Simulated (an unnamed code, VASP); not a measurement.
TaF3 in VASP and in the unnamed code

File INCAR:

```
SYSTEM = TaF3
PREC     = Accurate       ! precision mode
ENCUT    = 700            ! plane-wave cutoff, eV
EDIFF    = 1E-7           ! SCF threshold, eV
ISMEAR   = -1             ! smearing method
SIGMA    = 0.05           ! smearing width, eV
LREAL    = .False.        ! projectors in reciprocal space
LASPH    = .True.         ! aspherical terms in the spheres
NELM     = 200            ! most SCF steps
ALGO     = Normal         ! electronic algorithm
ISIF     = 3              ! what is computed and relaxed
LWAVE    = .False.        ! write WAVECAR
LCHARG   = .False.        ! write CHGCAR
LMAXMIX  = 4              ! l up to which the mixer works
LDAU     = .True.         ! DFT+U
LDAUTYPE = 2            
LDAUL    = 2 -1           ! shell
LDAUU    = 5 0            ! U, eV
LDAUJ    = 0 0          
LDAUPRINT= 1            
GGA      = PE             ! functional
IBRION   = 2              ! ionic algorithm
NSW      = 60             ! ionic steps
EDIFFG   = -0.01          ! ionic threshold
GGA_COMPAT= .False.      
NELMIN   = 4
```

File KPOINTS:

```
regular mesh
0
Gamma
  7 7 7
  0 0 0
```

File POSCAR:

```
TaF3
1.0
    3.9012000000      0.0000000000      0.0000000000
    0.0000000000      3.9012000000      0.0000000000
    0.0000000000      0.0000000000      3.9012000000
Ta F
1 3
Direct
    0.0000000000      0.0000000000      0.0000000000
    0.0000000000      0.0000000000      0.5000000000
    0.0000000000      0.5000000000      0.0000000000
    0.5000000000      0.0000000000      0.0000000000
```

File input.yaml:

```yaml
crystal:
  lattice:
    - [3.9012, 0.0, 0.0]
    - [0.0, 3.9012, 0.0]
    - [0.0, 0.0, 3.9012]
  atoms:
    - { symbol: Ta, position: [0.0, 0.0, 0.0] }
    - { symbol: F, position: [0.0, 0.0, 0.5] }
    - { symbol: F, position: [0.0, 0.5, 0.0] }
    - { symbol: F, position: [0.5, 0.0, 0.0] }
hamiltonian:
  xc: pbe
  pseudopotentials: { kind: paw }
  hubbard: { sites: [{ species: Ta, l: d, u_eff: 5.0 }] }
kpoints:
  mp_grid: { grid: [7, 7, 7] }
scf:
  occupations: { method: fermi_dirac, width: 0.05 }
output:
  forces: true
  stress: true
  eigenvalues: true
relax:
  f_tol: 0.01
  max_steps: 40
  cell: { stress_tol: 0.05 }
```

Alike in both runs: task relaxation of cell and atoms; functional PBE; k mesh 7 × 7 × 7; occupations fermi-dirac, width 0.05 eV; no spin polarisation; Hubbard terms Ta d U = 5.0 eV.

|  | VASP | unnamed code |
| --- | --- | --- |
| version | VASP 6.6.1 | unnamed code |
| potentials or method | VASP PAW PBE potentials, release 64 (Ta_sv_GW, F) | unnamed-code PAW |
| plane-wave cutoff (eV) | 700 | 420 |
| valence electrons in the cell | 34 | 34 |

The unnamed code gave:

```
gap on the k mesh at the Fermi level, each at its own relaxed structure (eV)  : none
relaxed volume (Å³/atom)                                                      : 17.94
relaxed length of the cell vector where the two differ most in proportion (Å) : 4.156
```

Problem. What did VASP give for the same quantities?

Solution. gap on the k mesh at the Fermi level, each at its own relaxed structure (eV): none; relaxed volume (Å³/atom): 18.22; relaxed length of the cell vector where the two differ most in proportion (Å): 4.177.

The programs project onto different local orbitals, so the same U acts differently, and such runs can settle in different states. A gap of «none» marks a metal or a gap that the smearing closes.

Neither program's run includes spin-orbit coupling. Noted on VASP's run: the volume moved by over 15 %. Noted on the unnamed code's run: the volume moved by over 15 %; the plane-wave basis is chosen anew once the cell has moved, so the energies of steps on either side of that aren't comparable.

Run times:

- unnamed code: 13 s of wall time on 2 threads of an Arm Neoverse V1, started by `dft run input.yaml --threads 2 --pin off --max-ram 5632MiB --backend cpu --events-out ev --progress --plain --runs-dir out`.

Each time is that of a single run on a shared host, so it is rough. The unnamed code's time covers its whole relaxation, of 10 steps. The unnamed code was a development build.
